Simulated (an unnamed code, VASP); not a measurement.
# Two plane-wave programs on Pd

The input INCAR:

```
PREC = Accurate
ENCUT = 500
EDIFF = 1E-7
ISMEAR = 0
SIGMA = 0.1
LREAL = F
LASPH = T
NELM = 120
ALGO = Normal
ISIF = 3
LWAVE = F
LCHARG = F
GGA = PE
IBRION = 2
NSW = 100
EDIFFG = -0.002
GGA_COMPAT = F
NELMIN = 4
```

The input KPOINTS:

```
regular mesh
0
Gamma
  18 18 18
```

POSCAR

```
Pd
1.0
    0.0000000000      1.9741749792      1.9741749792
    1.9741749792      0.0000000000      1.9741749792
    1.9741749792      1.9741749792      0.0000000000
Pd
1
Direct
    0.0000000000      0.0000000000      0.0000000000
```

Input for the unnamed code:

```yaml
crystal:
  lattice:
    - [0.0, 1.9741749792, 1.9741749792]
    - [1.9741749792, 0.0, 1.9741749792]
    - [1.9741749792, 1.9741749792, 0.0]
  atoms:
    - { symbol: Pd, position: [0.0, 0.0, 0.0] }
basis:
  ecutwfc: 420
kpoints:
  mp_grid: { grid: [18, 18, 18] }
hamiltonian:
  xc: pbe
  pseudopotentials: { kind: paw, paw: { folder: soft_1 } }
scf:
  occupations: { method: gaussian, width: 0.1 }
output:
  forces: true
  stress: true
  eigenvalues: true
relax:
  adjacent_minimum: "off"
  f_tol: 0.002
  max_steps: 80
  cell: { stress_tol: 0.02 }
```

Alike in both runs: task relaxation of cell and atoms; functional PBE; k mesh 18 × 18 × 18; occupations gaussian, width 0.1 eV; no spin polarisation.

```csv
,VASP,unnamed code
version,VASP 6.6.1,unnamed code
potentials or method,"VASP PAW PBE potentials, release 64 (Pd)","scalar-relativistic, plane waves, PAW"
plane-wave cutoff (eV),500,420
valence electrons in the cell,10,18
```

```csv
,VASP,unnamed code,unnamed code less VASP
"gap on the k mesh at the Fermi level, each at its own relaxed structure (eV)",none,none,-
relaxed volume (Å³/atom),15.29,15.31,+0.022
relaxed length of the cell vector where the two differ most in proportion (Å),2.786,2.787,+0.0013
```

A gap of «none» marks a metal or a gap that the smearing closes. VASP's potentials hold 10 valence electrons a cell and the unnamed code's 18, so a difference there can come from the potentials and not from the codes.

How long it took:

|  | unnamed code | VASP |
| --- | --- | --- |
| wall time | 2.2 s | not given |
| run on | 4 threads | 1 core |
| processor | Arm Neoverse V2 | Intel Xeon 8259CL |
| launch command | `dft run input.yaml --threads 4 --pin off --max-ram 10240MiB --backend cpu --events-out ev --progress --plain --runs-dir out` | `mpirun -np 1 vasp_std > vasp.out` |

Each time is that of a single run on a shared host, so it is rough. The unnamed code's time covers its whole relaxation, of 4 steps. The unnamed code was a development build. These times show the scale of the cost.
